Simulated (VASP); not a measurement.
# Ga (Fm-3m) in VASP: single point with PBE

Aim: the single point of Ga with PBE.

Program: VASP 6.6.1. These are calculated values, not measurements. Logs are shortened: lines on timing, memory, paths and dates and some standing lists are left out, and cuts for length are marked.

## (1) The cell of the first run

Symmetry: Fm-3m, No. 225, cubic system. Conventional cell: a = 4.238 Å, b = 4.238 Å, c = 4.238 Å, α = 90.00°, β = 90.00°, γ = 90.00°. Within 3.9 Å of Ga (site symmetry m-3m) lie 12 Ga at 3.00 Å.

This isn't the form of Ga at room conditions, which is orthorhombic.

## (2) Single point, PBE, non-collinear spin, zero start, spin-orbit coupling

File INCAR:

```
SYSTEM = Ga
ALGO = Normal
EDIFF = 1E-6
ENCUT = 500
GGA = PE
GGA_COMPAT = .False.
ISIF = 2
ISMEAR = 0
LASPH = .True.
LCHARG = .False.
LORBIT = 11
LORBMOM = .True.
LREAL = .False.
LSORBIT = .True.
LWAVE = .False.
MAGMOM = 0 0 0
NBANDS = 24
NELM = 200
PREC = Accurate
SIGMA = 0.05
```

File KPOINTS:

```
k-points
0
Gamma
  18 18 18
  0 0 0
```

File POSCAR:

```
Ga
1.0
    0.0000000000      2.1191494538      2.1191494538
    2.1191494538      0.0000000000      2.1191494538
    2.1191494538      2.1191494538      0.0000000000
Ga
1
Direct
    0.0000000000      0.0000000000      0.0000000000
```

Potentials or basis: VASP PAW PBE potentials, release 64 (Ga_d).

On the command line:

```sh
$ cat potpaw_PBE.64/Ga_d/POTCAR > POTCAR
$ mpirun -np 1 vasp_ncl > vasp.out
```

OUTCAR:

```text
SYSTEM = Ga
   EDIFF = 1E-6
   ENCUT = 500
   GGA = PE
   ISIF = 2
   ISMEAR = 0
   LASPH = .True.
   LORBIT = 11
   LREAL = .False.
   LSORBIT = .True.
   NELM = 200
   PREC = Accurate

 ion  position               nearest neighbor table
   1  0.000  0.000  0.000-

  LATTYP: Found a face centered cubic cell.
 ALAT       =     4.2382989076

  Lattice vectors:

 A1 = (   0.0000000000,   2.1191494538,   2.1191494538)
 A2 = (   2.1191494538,   0.0000000000,   2.1191494538)
 A3 = (   2.1191494538,   2.1191494538,   0.0000000000)

Analysis of symmetry for initial positions (statically):
=====================================================================
 Subroutine PRICEL returns:
 Original cell was already a primitive cell.

 Routine SETGRP: Setting up the symmetry group for a
 face centered cubic supercell.

 Subroutine GETGRP returns: Found 48 space group operations
 (whereof 48 operations were pure point group operations)
 out of a pool of 48 trial point group operations.

The static configuration has the point symmetry O_h .

Analysis of symmetry for dynamics (positions and initial velocities):
=====================================================================
 Subroutine PRICEL returns:
 Original cell was already a primitive cell.

 Routine SETGRP: Setting up the symmetry group for a
 face centered cubic supercell.

 Subroutine GETGRP returns: Found 48 space group operations
 (whereof 48 operations were pure point group operations)
 out of a pool of 48 trial point group operations.

The dynamic configuration has the point symmetry O_h .

Analysis of structural, dynamic, and magnetic symmetry:
=====================================================================
 Subroutine PRICEL returns:
 Original cell was already a primitive cell.

 Routine SETGRP: Setting up the symmetry group for a
 face centered cubic supercell.

 Subroutine GETGRP returns: Found 48 space group operations
 (whereof 48 operations were pure point group operations)
 out of a pool of 48 trial point group operations.

The overall configuration has the point symmetry O_h .

 Subroutine INISYM returns: Found 48 space group operations
 (whereof 48 operations are pure point group operations),
 and found     1 'primitive' translations

----------------------------------------------------------------------------------------

                                     Primitive cell

  volume of cell :      19.0333

  direct lattice vectors                    reciprocal lattice vectors
     0.000000000  2.119149454  2.119149454    -0.235943717  0.235943717  0.235943717
     2.119149454  0.000000000  2.119149454     0.235943717 -0.235943717  0.235943717
     2.119149454  2.119149454  0.000000000     0.235943717  0.235943717 -0.235943717

  length of vectors
     2.996929898  2.996929898  2.996929898     0.408666506  0.408666506  0.408666506

  position of ions in fractional coordinates (direct lattice)
     0.000000000  0.000000000  0.000000000

  ion indices of the primitive-cell ions
   primitive index   ion index
                 1           1

----------------------------------------------------------------------------------------

 KPOINTS: k-points

Automatic generation of k-mesh.
 Grid dimensions read from file:
 generate k-points for:   18   18   18

 Generating k-lattice:

  Cartesian coordinates                     Fractional coordinates (reciprocal lattice)
    -0.013107984  0.013107984  0.013107984     0.055555556  0.000000000  0.000000000
     0.013107984 -0.013107984  0.013107984     0.000000000  0.055555556  0.000000000
     0.013107984  0.013107984 -0.013107984     0.000000000  0.000000000  0.055555556

  Length of vectors
     0.022703695  0.022703695  0.022703695

  Shift w.r.t. Gamma in fractional coordinates (k-lattice)
     0.000000000  0.000000000  0.000000000

 Subroutine IBZKPT returns following result:
 ===========================================

[... 41 lines left out ...]
   ISPIN  =      1    spin polarized calculation?
   LNONCOLLINEAR =      T non collinear calculations
   LSORBIT =      T    spin-orbit coupling
   LASPH  =      T    aspherical Exc in radial PAW
   ENCUT  =  500.0 eV  36.75 Ry    6.06 a.u.   5.46  5.46  5.46*2*pi/ulx,y,z
   NELM   =    200;   NELMIN=  2; NELMDL= -5     # of ELM steps
   EDIFF  = 0.1E-05   stopping-criterion for ELM
   LREAL  =      F    real-space projection
   EDIFFG = 0.1E-04   stopping-criterion for IOM
   NSW    =      0    number of steps for IOM
   IBRION =     -1    ionic relax: 0-MD 1-quasi-New 2-CG
   NFREE  =      0    steps in history (QN), initial steepest desc. (CG)
   ISIF   =      2    stress and relaxation
   ISYM   =      2    0-nonsym 1-usesym 2-fastsym
   POTIM  = 0.5000    time-step for ionic-motion
   TEBEG  =    0.0;   TEEND  =   0.0 temperature during run
   PSTRESS=    0.0 pullay stress
   NELECT =      13.0000    total number of electrons
   NUPDOWN=      -1.0000    fix difference up-down
   EMIN   =  10.00;   EMAX   =-10.00  energy-range for DOS
   EFERMI =   0.00;   METHOD = LEGACY
   ISMEAR =     0;   SIGMA  =   0.05  broadening in eV -4-tet -1-fermi 0-gaus
   EFERMI_NEDOS =   21; number of points for ismear=-14 and -15
   IALGO  =     38    algorithm
   IMIX   =      4    mixing-type and parameters
     AMIX     =   0.40;   BMIX     =  1.00
     AMIX_MAG =   1.60;   BMIX_MAG =  1.00
  volume/ion in A,a.u.               =      19.03       128.44
  Fermi-wavevector in a.u.,A,eV,Ry     =   1.441731  2.724477 28.280927  2.078589
  Thomas-Fermi vector in A             =   2.560331
   LORBIT       =     11    0 simple, 1 ext, 2 COOP (PROOUT), +10 PAW based schemes
   GGA     = PE    functional components
   LHFCALC =     F    Hartree Fock is set to
   AEXX    =    0.0000 exact exchange contribution
   IVDW    =     0    specifies the selected vdW correction
   LEPSILON=     F    determine dielectric tensor
   LRPA    =     F    only Hartree local field effects (RPA)
 Gauss-broadening in eV      SIGMA  =   0.05
  energy-cutoff  :      500.00
  volume of cell :       19.03
 maximum number of plane-waves:      1062
 NGX is ok and might be reduce to    24

 number of electron      13.0000000 magnetization       0.0000000      0.0000000      0.0000000

 number of electron      13.0000010 magnetization      -0.0000000      0.0000000     -0.0000000

 number of electron      13.0000010 magnetization       0.0000000     -0.0000000      0.0000000

 Free energy of the ion-electron system (eV)
  ---------------------------------------------------
  ext. energy  EPLUGINS =         0.00000000
  ---------------------------------------------------
  free energy    TOTEN  =        -2.89408857 eV

  energy without entropy =       -2.89329983  energy(sigma->0) =       -2.89369420

 E-fermi :   5.5235     XC(G=0): -10.9758

 val. band max:        5.5188368992   @ k =  -0.3889   0.4444   0.1667
 cond. band min:       5.5304801218   @ k =  -0.3333   0.4444   0.2222
 fundamental gap:      0.0116432226
 Fermi energy:         5.5234725063

 k-point     1 :       0.0000    0.0000    0.0000
  band No.  band energies     occupation
      1      -9.6498      1.00000
      2      -9.6498      1.00000
      3      -9.6498      1.00000
      4      -9.6498      1.00000
      5      -9.2327      1.00000
      6      -9.2327      1.00000
[... 637 lines left out ...]
     23      21.8907      0.00000
     24      21.8907      0.00000

 [... further k-points ...]
[... 5 lines left out ...]
  --------------------------------------------------------------------------------------
  -------------------------------------------------------------------------------------
  Total       -0.0140625     -0.0140625     -0.0140625     -0.0000000      0.0000000      0.0000000
  in kB       -1.1837465     -1.1837465     -1.1837465     -0.0000000      0.0000000      0.0000000
  external PRESSURE =      -1.1837465 kB  Pullay stress =       0.0000000 kB

 VOLUME and BASIS-vectors are now :
 -----------------------------------------------------------------------------
  energy-cutoff  :      500.00
  volume of cell :       19.03
      direct lattice vectors                 reciprocal lattice vectors
     0.000000000  2.119149454  2.119149454    -0.235943717  0.235943717  0.235943717
     2.119149454  0.000000000  2.119149454     0.235943717 -0.235943717  0.235943717
     2.119149454  2.119149454  0.000000000     0.235943717  0.235943717 -0.235943717

 POSITION                                       TOTAL-FORCE (eV/Angst)
 -----------------------------------------------------------------------------------
      0.00000      0.00000      0.00000         0.000000      0.000000      0.000000
 -----------------------------------------------------------------------------------
    total drift:                               -0.000000      0.000000     -0.000000

  FREE ENERGIE OF THE ION-ELECTRON SYSTEM (eV)
  ---------------------------------------------------
  free  energy   TOTEN  =        -2.8940885713 eV

  energy  without entropy=       -2.8932998265  energy(sigma->0) =       -2.89369420

 orbital moment (x)

 # of ion     p       d       tot
 ----------------------------------------
  1        -0.000   0.000   0.000
 ----------------------------------------
           -0.000   0.000   0.000

 orbital moment (y)

 # of ion     p       d       tot
 ----------------------------------------
  1         0.000  -0.000  -0.000
 ----------------------------------------
            0.000  -0.000  -0.000

 orbital moment (z)

 # of ion     p       d       tot
 ----------------------------------------
  1         0.000   0.000   0.000
 ----------------------------------------
            0.000   0.000   0.000

 Spin-Orbit-Coupling matrix elements

 Ion:    1  E_soc:     -0.0103917
 l=   1
     0.0000000    -0.0009127    -0.0009127
    -0.0009127     0.0000000    -0.0009127
    -0.0009127    -0.0009127     0.0000000
 l=   2
     0.0000000    -0.0001623     0.0000000    -0.0001623    -0.0006570
    -0.0001623     0.0000000    -0.0004927    -0.0001623    -0.0001642
     0.0000000    -0.0004927     0.0000000    -0.0004927     0.0000000
    -0.0001623    -0.0001623    -0.0004927     0.0000000    -0.0001642
    -0.0006570    -0.0001642     0.0000000    -0.0001642     0.0000000
 l=   3
     0.0000000     0.0000000     0.0000000     0.0000000     0.0000000     0.0000000     0.0000000
     0.0000000     0.0000000     0.0000000     0.0000000     0.0000000     0.0000000     0.0000000
     0.0000000     0.0000000     0.0000000     0.0000000     0.0000000     0.0000000     0.0000000
     0.0000000     0.0000000     0.0000000     0.0000000     0.0000000     0.0000000     0.0000000
     0.0000000     0.0000000     0.0000000     0.0000000     0.0000000     0.0000000     0.0000000
     0.0000000     0.0000000     0.0000000     0.0000000     0.0000000     0.0000000     0.0000000
     0.0000000     0.0000000     0.0000000     0.0000000     0.0000000     0.0000000     0.0000000

 total charge

# of ion       s       p       d       tot
------------------------------------------
    1        1.033   0.523   9.956  11.512

 magnetization (x)

# of ion       s       p       d       tot
------------------------------------------
    1        0.000   0.000  -0.000   0.000

 magnetization (y)

# of ion       s       p       d       tot
------------------------------------------
    1        0.000   0.000  -0.000   0.000

 magnetization (z)

# of ion       s       p       d       tot
------------------------------------------
    1        0.000   0.000  -0.000  -0.000
```

It took 3.4 min on 1 thread of Oxide Virtual Turin-like, shared host; peak memory 0.25 GiB.

Results:

- Free energy: -2.8941 eV
- Pressure: -0.1 GPa
- Net moment: 0.00 μB per cell
- Valence electrons inside the program's atomic spheres: Ga 11.51

Moments on the atoms (μB; x, y, z):
```
Ga  0.00 0.00 0.00
```
